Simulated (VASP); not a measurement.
# Yb (Fm-3m) in VASP: further runs, part 2 of 3

VASP 6.6.1.

### 3 Single point, PBEsol, collinear spin, ferromagnetic start (39.63 Å³/atom)

This run uses another cell than the first one, of 39.63 Å³/atom.

Input file INCAR:

```
PREC = Accurate
ENCUT = 520
EDIFF = 1E-6
ISMEAR = -1
SIGMA = 0.05
LREAL = False
LASPH = True
NELM = 150
ALGO = Normal
ISIF = 2
LWAVE = False
LCHARG = False
ISPIN = 2
MAGMOM = 1
LORBIT = 11
LMAXMIX = 6
GGA = PS
NBANDS = 22
```

Input file KPOINTS:

```
Automatic mesh
0
Gamma
  8 8 8
```

Input file POSCAR:

```
Yb
1.0
    0.0000000000      2.7060265364      2.7060265364
    2.7060265364      0.0000000000      2.7060265364
    2.7060265364      2.7060265364      0.0000000000
Yb
1
Direct
    0.0000000000      0.0000000000      0.0000000000
```

Potentials or basis: VASP PAW PBE potentials, release 64 (Yb).

On the command line:

```sh
$ cat potpaw_PBE.64/Yb/POTCAR > POTCAR
$ mpirun -np 1 vasp_std > vasp.out
```

OUTCAR:

```text
PREC = Accurate
   ENCUT = 520
   EDIFF = 1E-6
   ISMEAR = -1
   LREAL = False
   LASPH = True
   NELM = 150
   ISIF = 2
   ISPIN = 2
   LORBIT = 11
   GGA = PS

 ion  position               nearest neighbor table
   1  0.000  0.000  0.000-

  LATTYP: Found a face centered cubic cell.
 ALAT       =     5.4120530728

  Lattice vectors:

 A1 = (   0.0000000000,   2.7060265364,   2.7060265364)
 A2 = (   2.7060265364,   0.0000000000,   2.7060265364)
 A3 = (   2.7060265364,   2.7060265364,   0.0000000000)

Analysis of symmetry for initial positions (statically):
=====================================================================
 Subroutine PRICEL returns:
 Original cell was already a primitive cell.

 Routine SETGRP: Setting up the symmetry group for a
 face centered cubic supercell.

 Subroutine GETGRP returns: Found 48 space group operations
 (whereof 48 operations were pure point group operations)
 out of a pool of 48 trial point group operations.

The static configuration has the point symmetry O_h .

Analysis of symmetry for dynamics (positions and initial velocities):
[... 783 lines left out ...]
 spin component 2

 k-point     1 :       0.0000    0.0000    0.0000
  band No.  band energies     occupation
      1     -50.6412      1.00000
      2     -22.8749      1.00000
      3     -22.8749      1.00000
      4     -22.8749      1.00000
      5      -3.7977      1.00000
      6       0.7316      0.99989
[... 589 lines left out ...]
     21      12.5346      0.00000
     22      17.4002      0.00000

 [... further k-points ...]

------------------------ aborting loop because EDIFF is reached ----------------------------------------

  FORCE on cell =-STRESS in cart. coord.  units (eV):
  Direction    XX          YY          ZZ          XY          YZ          ZX
  --------------------------------------------------------------------------------------
  -------------------------------------------------------------------------------------
  Total       -0.7888177     -0.7888177     -0.7888177      0.0000000      0.0000000     -0.0000000
  in kB      -31.8904828    -31.8904828    -31.8904828      0.0000000      0.0000000     -0.0000000
  external PRESSURE =     -31.8904828 kB  Pullay stress =       0.0000000 kB

 VOLUME and BASIS-vectors are now :
 -----------------------------------------------------------------------------
  energy-cutoff  :      520.00
  volume of cell :       39.63
      direct lattice vectors                 reciprocal lattice vectors
     0.000000000  2.706026536  2.706026536    -0.184772763  0.184772763  0.184772763
     2.706026536  0.000000000  2.706026536     0.184772763 -0.184772763  0.184772763
     2.706026536  2.706026536  0.000000000     0.184772763  0.184772763 -0.184772763

 POSITION                                       TOTAL-FORCE (eV/Angst)
 -----------------------------------------------------------------------------------
      0.00000      0.00000      0.00000         0.000000      0.000000     -0.000000
 -----------------------------------------------------------------------------------
    total drift:                               -0.000000     -0.000000     -0.000000

  FREE ENERGIE OF THE ION-ELECTRON SYSTEM (eV)
  ---------------------------------------------------
  free  energy   TOTEN  =        -3.8453100234 eV

  energy  without entropy=       -3.8318457283  energy(sigma->0) =       -3.83857788

 total charge

# of ion       s       p       d       f       tot
--------------------------------------------------
    1        2.218   5.977   0.224  13.638  22.056

 magnetization (x)

# of ion       s       p       d       f       tot
--------------------------------------------------
    1        0.000  -0.000  -0.000   0.000   0.000
```

OSZICAR:

```text
N       E                     dE             d eps       ncg     rms          rms(c)
DAV:   1     0.131517845567E+03    0.13152E+03   -0.78032E+03  3568   0.710E+03
DAV:   2     0.136945120952E+02   -0.11782E+03   -0.11189E+03  3500   0.722E+02
[... 31 lines left out ...]
DAV:  34    -0.384551498873E+01    0.10201E-03   -0.38422E-05  4216   0.155E-01    0.321E-01
DAV:  35    -0.384542852237E+01    0.86466E-04   -0.35788E-05  3880   0.183E-01    0.262E-01
DAV:  36    -0.384533897999E+01    0.89542E-04   -0.75251E-05  3746   0.266E-01    0.119E-01
DAV:  37    -0.384531323243E+01    0.25748E-04   -0.36312E-05  4664   0.161E-01    0.397E-02
DAV:  38    -0.384531014792E+01    0.30845E-05   -0.38485E-06  3608   0.435E-02    0.272E-02
DAV:  39    -0.384531002341E+01    0.12450E-06   -0.31748E-06  2138   0.461E-02
   1 F= -.38453100E+01 E0= -.38385779E+01  d E =-.134643E-01  mag=     0.0000
```

Run time: 4.2 min. Hardware: 1 thread of Intel Xeon 8259CL, shared host; peak memory 0.21 GiB.

What came out:

| Quantity | Value |
| --- | --- |
| Free energy | -3.8453 eV |
| Pressure | -3.2 GPa |
| Net moment | 0.00 μB per cell |
| Valence electrons inside the program's atomic spheres | Yb 22.06 |

Caveat: the cell stands under tension; the PAW data sets were made with another functional, which shifts forces and pressure a little; spin-orbit coupling is left out, which moves the levels of the heavy elements. The state reached can hang on the start; a lower one may exist.

### 4 Single point, PBEsol, collinear spin, ferromagnetic start (40.46 Å³/atom)

This run uses another cell than the first one, of 40.46 Å³/atom.

Input file INCAR:

```
SYSTEM = Yb
PREC     = Accurate       ! precision mode
ENCUT    = 520            ! plane-wave cutoff, eV
EDIFF    = 1E-7           ! SCF threshold, eV
ISMEAR   = -1             ! smearing method
SIGMA    = 0.05           ! smearing width, eV
LREAL    = .False.        ! projectors in reciprocal space
LASPH    = .True.         ! aspherical terms in the spheres
NELM     = 150            ! most SCF steps
ALGO     = Normal         ! electronic algorithm
ISIF     = 2              ! what is computed and relaxed
LWAVE    = .False.        ! write WAVECAR
LCHARG   = .False.        ! write CHGCAR
ISPIN    = 2              ! spin polarisation
MAGMOM   = 1              ! initial moments
LORBIT   = 11             ! projections on sites
LMAXMIX  = 6              ! l up to which the mixer works
GGA      = PS             ! functional
NBANDS   = 22             ! bands
```

Input file KPOINTS:

```
Automatic mesh
0
Gamma
  8 8 8
  0 0 0
```

Input file POSCAR:

```
Yb
1.0
    0.0000000000      2.7246893782      2.7246893782
    2.7246893782      0.0000000000      2.7246893782
    2.7246893782      2.7246893782      0.0000000000
Yb
1
Direct
    0.0000000000      0.0000000000      0.0000000000
```

Potentials or basis: VASP PAW PBE potentials, release 64 (Yb).

On the command line:

```sh
$ cat potpaw_PBE.64/Yb/POTCAR > POTCAR
$ mpirun -np 1 vasp_std > vasp.out
```

OUTCAR:

```text
SYSTEM = Yb
   PREC = Accurate
   ENCUT = 520
   EDIFF = 1E-7
   ISMEAR = -1
   LREAL = .False.
   LASPH = .True.
   NELM = 150
   ISIF = 2
   ISPIN = 2
   LORBIT = 11
   GGA = PS

 ion  position               nearest neighbor table
   1  0.000  0.000  0.000-

  LATTYP: Found a face centered cubic cell.
 ALAT       =     5.4493787564

  Lattice vectors:

 A1 = (   0.0000000000,   2.7246893782,   2.7246893782)
 A2 = (   2.7246893782,   0.0000000000,   2.7246893782)
 A3 = (   2.7246893782,   2.7246893782,   0.0000000000)

Analysis of symmetry for initial positions (statically):
=====================================================================
 Subroutine PRICEL returns:
 Original cell was already a primitive cell.

 Routine SETGRP: Setting up the symmetry group for a
 face centered cubic supercell.

 Subroutine GETGRP returns: Found 48 space group operations
 (whereof 48 operations were pure point group operations)
 out of a pool of 48 trial point group operations.

The static configuration has the point symmetry O_h .

Analysis of symmetry for dynamics (positions and initial velocities):
=====================================================================
 Subroutine PRICEL returns:
 Original cell was already a primitive cell.

 Routine SETGRP: Setting up the symmetry group for a
 face centered cubic supercell.

 Subroutine GETGRP returns: Found 48 space group operations
 (whereof 48 operations were pure point group operations)
 out of a pool of 48 trial point group operations.

The dynamic configuration has the point symmetry O_h .

Analysis of structural, dynamic, and magnetic symmetry:
=====================================================================
 Subroutine PRICEL returns:
 Original cell was already a primitive cell.

 Routine SETGRP: Setting up the symmetry group for a
 face centered cubic supercell.

 Subroutine GETGRP returns: Found 48 space group operations
 (whereof 48 operations were pure point group operations)
 out of a pool of 48 trial point group operations.

The overall configuration has the point symmetry O_h .

 Subroutine INISYM returns: Found 48 space group operations
 (whereof 48 operations are pure point group operations),
 and found     1 'primitive' translations

----------------------------------------------------------------------------------------

                                     Primitive cell

  volume of cell :      40.4558

  direct lattice vectors                    reciprocal lattice vectors
     0.000000000  2.724689378  2.724689378    -0.183507156  0.183507156  0.183507156
     2.724689378  0.000000000  2.724689378     0.183507156 -0.183507156  0.183507156
     2.724689378  2.724689378  0.000000000     0.183507156  0.183507156 -0.183507156

  length of vectors
     3.853292672  3.853292672  3.853292672     0.317843719  0.317843719  0.317843719

  position of ions in fractional coordinates (direct lattice)
     0.000000000  0.000000000  0.000000000

  ion indices of the primitive-cell ions
   primitive index   ion index
                 1           1

----------------------------------------------------------------------------------------

 KPOINTS: Automatic mesh

Automatic generation of k-mesh.
 Grid dimensions read from file:
[... 52 lines left out ...]
   ions per type =               1
   NGX,Y,Z   is equivalent  to a cutoff of  12.94, 12.94, 12.94 a.u.
   NGXF,Y,Z  is equivalent  to a cutoff of  25.89, 25.89, 25.89 a.u.
 SYSTEM =  Yb
   PREC   = accura    normal or accurate (medium, high low for compatibility)
   ISTART =      0    job   : 0-new  1-cont  2-samecut
   ICHARG =      2    charge: 1-file 2-atom 10-const
   ISPIN  =      2    spin polarized calculation?
   LNONCOLLINEAR =      F non collinear calculations
   LSORBIT =      F    spin-orbit coupling
   LASPH  =      T    aspherical Exc in radial PAW
   ENCUT  =  520.0 eV  38.22 Ry    6.18 a.u.   7.16  7.16  7.16*2*pi/ulx,y,z
   NELM   =    150;   NELMIN=  2; NELMDL= -5     # of ELM steps
   EDIFF  = 0.1E-06   stopping-criterion for ELM
   LREAL  =      F    real-space projection
   EDIFFG = 0.1E-05   stopping-criterion for IOM
   NSW    =      0    number of steps for IOM
   IBRION =     -1    ionic relax: 0-MD 1-quasi-New 2-CG
   NFREE  =      0    steps in history (QN), initial steepest desc. (CG)
   ISIF   =      2    stress and relaxation
   ISYM   =      2    0-nonsym 1-usesym 2-fastsym
   POTIM  = 0.5000    time-step for ionic-motion
   TEBEG  =    0.0;   TEEND  =   0.0 temperature during run
   PSTRESS=    0.0 pullay stress
   NELECT =      24.0000    total number of electrons
   NUPDOWN=      -1.0000    fix difference up-down
   EMIN   =  10.00;   EMAX   =-10.00  energy-range for DOS
   EFERMI =   0.00;   METHOD = LEGACY
   ISMEAR =    -1;   SIGMA  =   0.05  broadening in eV -4-tet -1-fermi 0-gaus
   EFERMI_NEDOS =   21; number of points for ismear=-14 and -15
   IALGO  =     38    algorithm
   IMIX   =      4    mixing-type and parameters
     AMIX     =   0.40;   BMIX     =  1.00
     AMIX_MAG =   1.60;   BMIX_MAG =  1.00
  volume/ion in A,a.u.               =      40.46       273.01
  Fermi-wavevector in a.u.,A,eV,Ry     =   1.375577  2.599464 25.745109  1.892212
  Thomas-Fermi vector in A             =   2.500900
   LORBIT       =     11    0 simple, 1 ext, 2 COOP (PROOUT), +10 PAW based schemes
   GGA     = PS    functional components
   LHFCALC =     F    Hartree Fock is set to
   AEXX    =    0.0000 exact exchange contribution
   IVDW    =     0    specifies the selected vdW correction
   LEPSILON=     F    determine dielectric tensor
   LRPA    =     F    only Hartree local field effects (RPA)
 spin polarized calculation
  energy-cutoff  :      520.00
  volume of cell :       40.46
 maximum number of plane-waves:      1106
 NGX is ok and might be reduce to    30
   NGX = 15   NGY = 15   NGZ = 15

 number of electron      23.9999987 magnetization       0.0000630

 number of electron      23.9999987 magnetization      -0.0017655

 Free energy of the ion-electron system (eV)
  ---------------------------------------------------
  ext. energy  EPLUGINS =         0.00000000
  ---------------------------------------------------
  free energy    TOTEN  =        -3.82859042 eV

  energy without entropy =       -3.81448285  energy(sigma->0) =       -3.82153664

 E-fermi :   1.1213     XC(G=0):  -9.0507

 val. band max:        0.9949212147   @ k =  -0.3750   0.3750   0.0000
 cond. band min:       1.1532324359   @ k =  -0.3750   0.2500   0.1250
 fundamental gap:      0.1583112212
 Fermi energy:         1.1212554409

 spin component 1

 k-point     1 :       0.0000    0.0000    0.0000
  band No.  band energies     occupation
      1     -50.7195      1.00000
      2     -22.9633      1.00000
      3     -22.9633      1.00000
      4     -22.9633      1.00000
      5      -3.8116      1.00000
      6       0.6776      0.99986
[... 589 lines left out ...]
     21      12.3045      0.00000
     22      17.1155      0.00000

 [... further k-points ...]

 spin component 2

 k-point     1 :       0.0000    0.0000    0.0000
  band No.  band energies     occupation
      1     -50.7209      1.00000
      2     -22.9641      1.00000
      3     -22.9641      1.00000
      4     -22.9641      1.00000
      5      -3.8097      1.00000
      6       0.6720      0.99987
[... 589 lines left out ...]
     21      12.3063      0.00000
     22      17.1171      0.00000

 [... further k-points ...]

------------------------ aborting loop because EDIFF is reached ----------------------------------------

  FORCE on cell =-STRESS in cart. coord.  units (eV):
  Direction    XX          YY          ZZ          XY          YZ          ZX
  --------------------------------------------------------------------------------------
  -------------------------------------------------------------------------------------
  Total       -1.1449840     -1.1449840     -1.1449840     -0.0000000     -0.0000000      0.0000000
  in kB      -45.3449591    -45.3449591    -45.3449591     -0.0000000     -0.0000000      0.0000000
  external PRESSURE =     -45.3449591 kB  Pullay stress =       0.0000000 kB

 VOLUME and BASIS-vectors are now :
 -----------------------------------------------------------------------------
  energy-cutoff  :      520.00
  volume of cell :       40.46
      direct lattice vectors                 reciprocal lattice vectors
     0.000000000  2.724689378  2.724689378    -0.183507156  0.183507156  0.183507156
     2.724689378  0.000000000  2.724689378     0.183507156 -0.183507156  0.183507156
     2.724689378  2.724689378  0.000000000     0.183507156  0.183507156 -0.183507156

 POSITION                                       TOTAL-FORCE (eV/Angst)
 -----------------------------------------------------------------------------------
      0.00000      0.00000      0.00000         0.000000      0.000000      0.000000
 -----------------------------------------------------------------------------------
    total drift:                               -0.000000      0.000000      0.000000

  FREE ENERGIE OF THE ION-ELECTRON SYSTEM (eV)
  ---------------------------------------------------
  free  energy   TOTEN  =        -3.8285904193 eV

  energy  without entropy=       -3.8144828513  energy(sigma->0) =       -3.82153664

 total charge

# of ion       s       p       d       f       tot
--------------------------------------------------
    1        2.216   5.976   0.215  13.644  22.051

 magnetization (x)

# of ion       s       p       d       f       tot
--------------------------------------------------
    1       -0.000   0.000   0.000  -0.002  -0.001
```

It took 16 min on 1 thread of Intel Xeon 8259CL, shared host; peak memory 0.23 GiB.

Results:

```
Free energy                                           : -3.8286 eV
Pressure                                              : -4.5 GPa
Band gap on the k mesh                                : zero (filled and empty bands overlap)
Net moment                                            : 0.00 μB per cell
Valence electrons inside the program's atomic spheres : Yb 22.05
```

Levels at points of the mesh, in eV from the Fermi level:
Spin up:
```tsv
k point	band 9	band 10	band 11	band 12	band 13	band 14	band 15	band 16
(0.00, 0.00, 0.00)	-0.36	-0.28	-0.28	-0.28	2.70	2.70	2.70	4.58
(0.50, 0.00, 0.00)	-0.37	-0.30	-0.30	-0.28	0.15	2.52	2.52	5.95
(0.50, 0.50, 0.00)	-0.36	-0.32	-0.31	-0.31	0.23	1.34	5.96	6.35
```
Spin down:
```tsv
k point	band 10	band 11	band 12	band 13	band 14	band 15
(0.00, 0.00, 0.00)	-0.29	-0.29	-0.29	2.70	2.70	2.70
(0.50, 0.00, 0.00)	-0.30	-0.30	-0.28	0.15	2.52	2.52
(0.50, 0.50, 0.00)	-0.33	-0.31	-0.31	0.23	1.34	5.96
```

Caveat: the cell stands under tension; the PAW data sets were made with another functional, which shifts forces and pressure a little; spin-orbit coupling is left out, which moves the levels of the heavy elements.

(Part 2 of 3 ends here.)
